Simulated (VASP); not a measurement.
# CaTiS2 (P1) in VASP: further runs

CaTiS2 is run at these levels: r2SCAN+U; tasks: single point.

Program: VASP 6.6.1. These are calculated values, not measurements. Logs are shortened: lines on timing, memory, paths and dates and some standing lists are left out, and cuts for length are marked.

## Step 1: The cell of the first run

The typed cell holds 4 atoms: a = 3.496 Å, b = 3.661 Å, c = 6.634 Å, α = 91.30°, β = 89.14°, γ = 118.99°.

## Step 2: Single point, r2SCAN+U

File POSCAR:

```
CaTiS2
1.0
    3.4963200000     -0.0144500000      0.0269800000
   -1.7606700000      3.2092800000     -0.0418500000
    0.0484200000     -0.0587700000      6.6336400000
Ca Ti S
1 1 2
Direct
    0.9877800000      0.9953800000      0.5009400000
    0.0029800000      0.0127500000      0.0026400000
    0.3400700000      0.6760700000      0.7780800000
    0.6686600000      0.3377800000      0.2172300000
```

File INCAR.step1:

```
SYSTEM = CaTiS2
ALGO = Normal ; EDIFF = 1E-4
ENCUT = 520 ; GGA = PE
ISMEAR = -1 ; LASPH = .True.
LCHARG = .False. ; LDAU = .True.
LDAUJ = 0 0 0 ; LDAUL = -1 2 -1
LDAUTYPE = 2 ; LDAUU = 0 5 0
LMAXMIX = 4 ; LREAL = .False.
LWAVE = .True. ; NBANDS = 25
NELM = 150 ; PREC = Accurate
SIGMA = 0.15
```

File INCAR.step2:

```
SYSTEM = CaTiS2
ALGO = Normal ; EDIFF = 1E-6
ENCUT = 520 ; ISIF = 2
ISMEAR = -1 ; ISTART = 1
LASPH = .True. ; LCHARG = .False.
LDAU = .True. ; LDAUJ = 0 0 0
LDAUL = -1 2 -1 ; LDAUPRINT = 1
LDAUTYPE = 2 ; LDAUU = 0 5 0
LMAXMIX = 4 ; LMIXTAU = .True.
LREAL = .False. ; LWAVE = .False.
METAGGA = R2SCAN ; NBANDS = 25
NELM = 150 ; PREC = Accurate
SIGMA = 0.15
```

File KPOINTS:

```
k-points
0
Gamma
  6 6 3
  0 0 0
```

Potentials or basis: VASP PAW PBE potentials, release 64 (Ca_sv, Ti_sv, S).

Started as:

```sh
$ cat potpaw_PBE.64/Ca_sv/POTCAR potpaw_PBE.64/Ti_sv/POTCAR potpaw_PBE.64/S/POTCAR > POTCAR
$ cp INCAR.step1 INCAR
$ mpirun -np 1 vasp_std > vasp.out
$ cp INCAR.step2 INCAR
$ mpirun -np 1 vasp_std > vasp.out
```

OUTCAR:

```text
SYSTEM = CaTiS2
   EDIFF = 1E-6
   ENCUT = 520
   ISIF = 2
   ISMEAR = -1
   ISTART = 1
   LASPH = .True.
   LREAL = .False.
   METAGGA = R2SCAN
   NELM = 150
   PREC = Accurate

 ion  position               nearest neighbor table
   1  0.988  0.995  0.501-   3 2.70   3 2.80   4 2.80   4 2.80   4 2.81   3 2.83
   2  0.003  0.013  0.003-   4 2.46   4 2.49   3 2.52   3 2.53   4 2.61   3 2.62
   3  0.340  0.676  0.778-   2 2.52   2 2.53   2 2.62   1 2.70   1 2.80   1 2.83
   4  0.669  0.338  0.217-   2 2.46   2 2.49   2 2.61   1 2.80   1 2.80   1 2.81

  LATTYP: Found a triclinic cell.
 ALAT       =     3.6607633616
 B/A-ratio  =     0.9932033384
 C/A-ratio  =     1.8122113822
 COS(alpha) =     0.0083895580
 COS(beta)  =     0.0227078859
 COS(gamma) =     0.5407785604

  Lattice vectors:

 A1 = (  -1.7606700000,   3.2092800000,  -0.0418500000)
 A2 = (   1.7356500000,   3.1948300000,  -0.0148700000)
 A3 = (  -0.0484200000,   0.0587700000,  -6.6336400000)

Analysis of symmetry for initial positions (statically):
=====================================================================
 Subroutine PRICEL returns:
 Original cell was already a primitive cell.

 Routine SETGRP: Setting up the symmetry group for a
 triclinic supercell.

 Subroutine GETGRP returns: Found  1 space group operations
 (whereof  1 operations were pure point group operations)
 out of a pool of  2 trial point group operations.

The static configuration has the point symmetry C_1 .

Analysis of symmetry for dynamics (positions and initial velocities):
=====================================================================
 Subroutine PRICEL returns:
 Original cell was already a primitive cell.

 Routine SETGRP: Setting up the symmetry group for a
 triclinic supercell.

 Subroutine GETGRP returns: Found  1 space group operations
 (whereof  1 operations were pure point group operations)
[... 155 lines left out ...]
 -0.0003  0.0786 -0.0208 -0.0014  0.0235
 -0.0090 -0.0208  0.6079 -0.0006 -0.0117
  0.0391 -0.0014 -0.0006  0.0885 -0.0003
 -0.0006  0.0235 -0.0117 -0.0003  0.0707

spin component  2

  0.0767 -0.0003 -0.0090  0.0391 -0.0006
 -0.0003  0.0786 -0.0208 -0.0014  0.0235
 -0.0090 -0.0208  0.6079 -0.0006 -0.0117
  0.0391 -0.0014 -0.0006  0.0885 -0.0003
 -0.0006  0.0235 -0.0117 -0.0003  0.0707

 occupancies and eigenvectors

  o =  0.0430  v =  0.7564 -0.0479  0.0108 -0.6499  0.0556  0.0000  0.0000  0.0000  0.0000  0.0000      0.0000  0.0000  0.0000  0.0000  0.0000  0.0000  0.0000  0.0000  0.0000  0.0000
  o =  0.0430  v =  0.0000  0.0000  0.0000  0.0000  0.0000  0.7564 -0.0479  0.0108 -0.6499  0.0556      0.0000  0.0000  0.0000  0.0000  0.0000  0.0000  0.0000  0.0000  0.0000  0.0000
  o =  0.0508  v = -0.0593 -0.6468 -0.0091  0.0435  0.7591  0.0000  0.0000  0.0000  0.0000  0.0000      0.0000  0.0000  0.0000  0.0000  0.0000  0.0000  0.0000  0.0000  0.0000  0.0000
  o =  0.0508  v =  0.0000  0.0000  0.0000  0.0000  0.0000 -0.0593 -0.6468 -0.0091  0.0435  0.7591      0.0000  0.0000  0.0000  0.0000  0.0000  0.0000  0.0000  0.0000  0.0000  0.0000
  o =  0.0973  v =  0.0430  0.7582  0.0465  0.0504  0.6470  0.0000  0.0000  0.0000  0.0000  0.0000      0.0000  0.0000  0.0000  0.0000  0.0000  0.0000  0.0000  0.0000  0.0000  0.0000
  o =  0.0973  v =  0.0000  0.0000  0.0000  0.0000  0.0000  0.0430  0.7582  0.0465  0.0504  0.6470      0.0000  0.0000  0.0000  0.0000  0.0000  0.0000  0.0000  0.0000  0.0000  0.0000
  o =  0.1222  v =  0.0000  0.0000  0.0000  0.0000  0.0000  0.6498 -0.0546  0.0097  0.7571 -0.0390      0.0000  0.0000  0.0000  0.0000  0.0000  0.0000  0.0000  0.0000  0.0000  0.0000
  o =  0.1222  v =  0.6498 -0.0546  0.0097  0.7571 -0.0390  0.0000  0.0000  0.0000  0.0000  0.0000      0.0000  0.0000  0.0000  0.0000  0.0000  0.0000  0.0000  0.0000  0.0000  0.0000
  o =  0.6091  v =  0.0000  0.0000  0.0000  0.0000  0.0000 -0.0171 -0.0401  0.9988 -0.0023 -0.0234      0.0000  0.0000  0.0000  0.0000  0.0000  0.0000  0.0000  0.0000  0.0000  0.0000
  o =  0.6091  v = -0.0171 -0.0401  0.9988 -0.0023 -0.0234  0.0000  0.0000  0.0000  0.0000  0.0000      0.0000  0.0000  0.0000  0.0000  0.0000  0.0000  0.0000  0.0000  0.0000  0.0000

 number of electron      34.0000000 magnetization

 Free energy of the ion-electron system (eV)
  ---------------------------------------------------
  ext. energy  EPLUGINS =         0.00000000
  ---------------------------------------------------
  free energy    TOTEN  =       -39.69566289 eV

  energy without entropy =      -39.66959119  energy(sigma->0) =      -39.68262704

 E-fermi :   7.8226     XC(G=0): -10.9598

 val. band max:        7.4014765958   @ k =   0.3333   0.3333   0.3333
 cond. band min:       8.2526381325   @ k =   0.0000   0.3333   0.3333
 fundamental gap:      0.8511615367
 Fermi energy:         7.8225914352

 k-point     1 :       0.0000    0.0000    0.0000
  band No.  band energies     occupation
      1     -53.0256      2.00000
      2     -35.6072      2.00000
      3     -28.6124      2.00000
      4     -28.5467      2.00000
      5     -27.5309      2.00000
      6     -15.8141      2.00000
[... 661 lines left out ...]
     24      11.9236      0.00000
     25      12.1186      0.00000

 [... further k-points ...]

------------------------ aborting loop because EDIFF is reached ----------------------------------------

  FORCE on cell =-STRESS in cart. coord.  units (eV):
  Direction    XX          YY          ZZ          XY          YZ          ZX
  --------------------------------------------------------------------------------------
  -------------------------------------------------------------------------------------
  Total        6.5822911      2.8983744      0.2423885      0.2062040      0.8463849     -0.5937299
  in kB      142.0238004     62.5372150      5.2299318      4.4491910     18.2621512    -12.8107039
  external PRESSURE =      69.9303157 kB  Pullay stress =       0.0000000 kB

 VOLUME and BASIS-vectors are now :
 -----------------------------------------------------------------------------
  energy-cutoff  :      520.00
  volume of cell :       74.26
      direct lattice vectors                 reciprocal lattice vectors
     3.496320000 -0.014450000  0.026980000     0.286670363  0.157263513 -0.000699194
    -1.760670000  3.209280000 -0.041850000     0.001269548  0.312328830  0.002757776
     0.048420000 -0.058770000  6.633640000    -0.001157922  0.001330792  0.150767042

 POSITION                                       TOTAL-FORCE (eV/Angst)
 -----------------------------------------------------------------------------------
      1.72531      3.15074      3.30805         0.187985      0.184914     -0.100508
     -0.01190      0.04072      0.01706         0.179021     -0.241510     -0.400027
      0.03633      2.11906      5.14238        -0.206383     -0.389155     -0.330090
      1.75365      1.06160      1.44493        -0.160623      0.445752      0.830626
 -----------------------------------------------------------------------------------
    total drift:                                0.000696      0.001461      0.000054

  FREE ENERGIE OF THE ION-ELECTRON SYSTEM (eV)
  ---------------------------------------------------
  free  energy   TOTEN  =       -39.6956628872 eV

  energy  without entropy=      -39.6695911949  energy(sigma->0) =      -39.68262704
```

OUTCAR.step1:

```text
SYSTEM = CaTiS2
   EDIFF = 1E-4
   ENCUT = 520
   GGA = PE
   ISMEAR = -1
   LASPH = .True.
[... 909 lines left out ...]
     -0.01190      0.04072      0.01706         0.168476     -0.226179     -0.394615
      0.03633      2.11906      5.14238        -0.191531     -0.363347     -0.212079
      1.75365      1.06160      1.44493        -0.150419      0.418325      0.699312
 -----------------------------------------------------------------------------------
    total drift:                               -0.000019     -0.000136      0.001254

  FREE ENERGIE OF THE ION-ELECTRON SYSTEM (eV)
  ---------------------------------------------------
  free  energy   TOTEN  =       -20.6150738596 eV

  energy  without entropy=      -20.5500552621  energy(sigma->0) =      -20.58256456
```

It took 4.8 min on 1 thread of AMD EPYC 9R45 (Zen 5), shared host; peak memory 0.24 GiB.

Results:

- Free energy: -39.6957 eV
- Pressure: 7.0 GPa
- Largest force: 0.956 eV/Å
- Band gap on the k mesh: 0.85 eV (least direct gap 1.26 eV)

Forces in eV/Å, atoms in the order of the input:
```
Ca   0.188  0.185 -0.101
Ti   0.179 -0.242 -0.400
S   -0.206 -0.389 -0.330
S   -0.161  0.446  0.831
```

Eigenvalues of the final occupation matrices:
| site | spin | trace | eigenvalues |
| --- | --- | --- | --- |
| site 2 d | 1 | 0.92 | 0.04 0.05 0.10 0.12 0.61 |
| site 2 d | 2 | 0.92 | 0.04 0.05 0.10 0.12 0.61 |

Caveat: the stress differs along the axes, from 1 to 14 GPa; the PAW data sets were made with another functional, which shifts forces and pressure a little.

## Step 3: Single point, r2SCAN+U

POSCAR is that of step 2.

File INCAR.step1:

```
ALGO     = Normal         # electronic algorithm
EDIFF    = 1E-4           # SCF threshold, eV
ENCUT    = 520            # plane-wave cutoff, eV
GGA      = PE             # functional
ISMEAR   = -1             # smearing method
LASPH    = True           # aspherical terms in the spheres
LCHARG   = False          # write CHGCAR
LDAU     = True           # DFT+U
LDAUJ    = 0 0 0        
LDAUL    = -1 2 -1        # shell
LDAUTYPE = 2            
LDAUU    = 0 5 0          # U, eV
LMAXMIX  = 4              # l up to which the mixer works
LREAL    = False          # projectors in reciprocal space
LWAVE    = True           # write WAVECAR
NBANDS   = 25             # bands
NELM     = 150            # most SCF steps
PREC     = Accurate       # precision mode
SIGMA    = 0.15           # smearing width, eV
```

File INCAR.step2:

```
ALGO     = Normal         # electronic algorithm
EDIFF    = 1E-6           # SCF threshold, eV
ENCUT    = 520            # plane-wave cutoff, eV
ISIF     = 2              # what is computed and relaxed
ISMEAR   = -1             # smearing method
ISTART   = 1            
LASPH    = True           # aspherical terms in the spheres
LCHARG   = False          # write CHGCAR
LDAU     = True           # DFT+U
LDAUJ    = 0 0 0        
LDAUL    = -1 2 -1        # shell
LDAUPRINT= 1            
LDAUTYPE = 2            
LDAUU    = 0 5 0          # U, eV
LMAXMIX  = 4              # l up to which the mixer works
LMIXTAU  = True         
LREAL    = False          # projectors in reciprocal space
LWAVE    = False          # write WAVECAR
METAGGA  = R2SCAN         # meta-GGA
NBANDS   = 25             # bands
NELM     = 150            # most SCF steps
PREC     = Accurate       # precision mode
SIGMA    = 0.15           # smearing width, eV
```

File KPOINTS:

```
k-points
0
Gamma
  6 6 3
```

Potentials or basis: VASP PAW PBE potentials, release 64 (Ca_sv, Ti_sv, S).

Started as:

```sh
$ cat potpaw_PBE.64/Ca_sv/POTCAR potpaw_PBE.64/Ti_sv/POTCAR potpaw_PBE.64/S/POTCAR > POTCAR
$ cp INCAR.step1 INCAR
$ mpirun -np 1 vasp_std > vasp.out
$ cp INCAR.step2 INCAR
$ mpirun -np 1 vasp_std > vasp.out
```

It took 4.5 min on 1 thread of AMD EPYC 9R45 (Zen 5), shared host; peak memory 0.24 GiB.

Results (log left out):

| Property | Result |
| --- | --- |
| Free energy | -39.6957 eV |
| Pressure | 7.0 GPa |
| Largest force | 0.956 eV/Å |
| Band gap on the k mesh | 0.85 eV (least direct gap 1.26 eV) |

Forces in eV/Å, atoms in the order of the input:
```
Ca   0.188  0.185 -0.101
Ti   0.179 -0.242 -0.400
S   -0.206 -0.389 -0.330
S   -0.161  0.446  0.831
```

Stress tensor (GPa, compression positive):
```
14.20  0.44 -1.28
 0.44  6.25  1.83
-1.28  1.83  0.52
```

Levels at points of the mesh, in eV from the valence-band top:
```csv
k point,band 13,band 14,band 15,band 16,band 17,band 18,band 19,band 20,band 21,band 22
"(0.00, 0.00, 0.00)",-3.77,-3.13,-2.40,-2.12,-1.24,1.09,1.45,1.74,2.20,2.54
"(0.50, 0.00, 0.00)",-4.99,-4.48,-4.16,-3.69,-0.98,1.09,1.80,2.30,3.28,3.98
"(0.00, 0.50, 0.00)",-4.99,-4.61,-3.80,-3.19,-0.96,1.18,1.74,2.23,3.45,4.08
"(0.50, 0.50, 0.00)",-4.97,-4.57,-4.07,-3.62,-1.03,1.08,1.85,2.30,3.29,4.02
```

Eigenvalues of the final occupation matrices:
```
    site  spin  trace               eigenvalues
site 2 d     1   0.92  0.04 0.05 0.10 0.12 0.61
site 2 d     2   0.92  0.04 0.05 0.10 0.12 0.61
```

Caveat: the stress differs along the axes, from 1 to 14 GPa; the PAW data sets were made with another functional, which shifts forces and pressure a little. A k mesh can miss the band edges.
